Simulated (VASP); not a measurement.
LiBe4:

```
Li Be
1.0
     1.81333   -1.28190    0.00000
     1.81333    1.28190    0.00000
    -0.72332    0.00000    8.13294
Li Be
1 4
Direct
  0.00000 0.00000 0.00000
  0.61306 0.61306 0.82195
  0.19871 0.19871 0.60595
  0.80129 0.80129 0.39405
  0.38694 0.38694 0.17805
```

The cell was generated, and may not be a known phase.

```yaml
Program: VASP 6.6.1
Task: relaxation of cell and atoms
Functional: PBE
Potentials_or_basis: VASP PAW PBE potentials, release 64 (Li_sv, Be)
Cutoff: 750 eV
k_mesh: 7 × 7 × 2
Occupations: gaussian, width 0.2 eV
Spin: no spin polarisation
```

At the start: pressure 21.7 GPa; volume 7.56 Å³/atom.

**Question.** How do energy, volume and symmetry change on relaxing?

**Answer.** Over 11 steps the energy falls by 432.1 meV/atom and the volume is 8.77 Å³/atom (+16.0 %); space group C2/m (No. 12, to 0.1 Å) before and after.

Step by step:
```
step  energy change (eV)  largest force (eV/Å)  pressure (GPa)  volume (Å³)
   1              0.0000                2.7413           21.66        37.81
   2             -1.5908                1.1268            1.22        43.49
   3             -1.8181                0.6108           -4.46        46.26
   4             -1.8418                0.5489           -6.19        47.36
   5             -2.0173                0.4939           -2.63        45.07
   6             -2.0512                0.4417            0.08        43.72
   7             -2.1158                0.2746            1.32        43.06
   8             -2.1328                0.0654            2.60        42.51
   9             -2.1533                0.1185            0.37        43.51
  10             -2.1546                0.1756           -0.30        43.85
  11             -2.1606                0.0603           -0.29        43.87
```

Final structure:
```cif
data_structure
_symmetry_space_group_name_H-M 'P 1'
_symmetry_Int_Tables_number 1
_cell_length_a 2.2108
_cell_length_b 2.2108
_cell_length_c 9.6662
_cell_angle_alpha 82.273
_cell_angle_beta 82.273
_cell_angle_gamma 70.307
_cell_volume 43.87
loop_
_atom_site_label
_atom_site_type_symbol
_atom_site_fract_x
_atom_site_fract_y
_atom_site_fract_z
_atom_site_occupancy
Li1 Li 0.00000 0.00000 0.00000 1
Be1 Be 0.59546 0.59546 0.78360 1
Be2 Be 0.20878 0.20878 0.59459 1
Be3 Be 0.79122 0.79122 0.40541 1
Be4 Be 0.40454 0.40454 0.21640 1
```

Caveat: the k points lie up to 0.43 Å⁻¹ apart in the final cell, too coarse for converged energies and pressures of a metal; the volume moved by over 15 % at a fixed basis, so the end points are rough; the relaxation stopped at a loose force limit of 0.08 eV/Å, so its end isn't a converged minimum.

The PBE cell relaxation behind this (5 atoms in its input) took 3.6 min of wall time on one MPI rank of Intel Xeon (Emerald Rapids). Launch command: `mpirun -np 1 vasp_std > vasp.out`. The host was shared, so the time is rough.
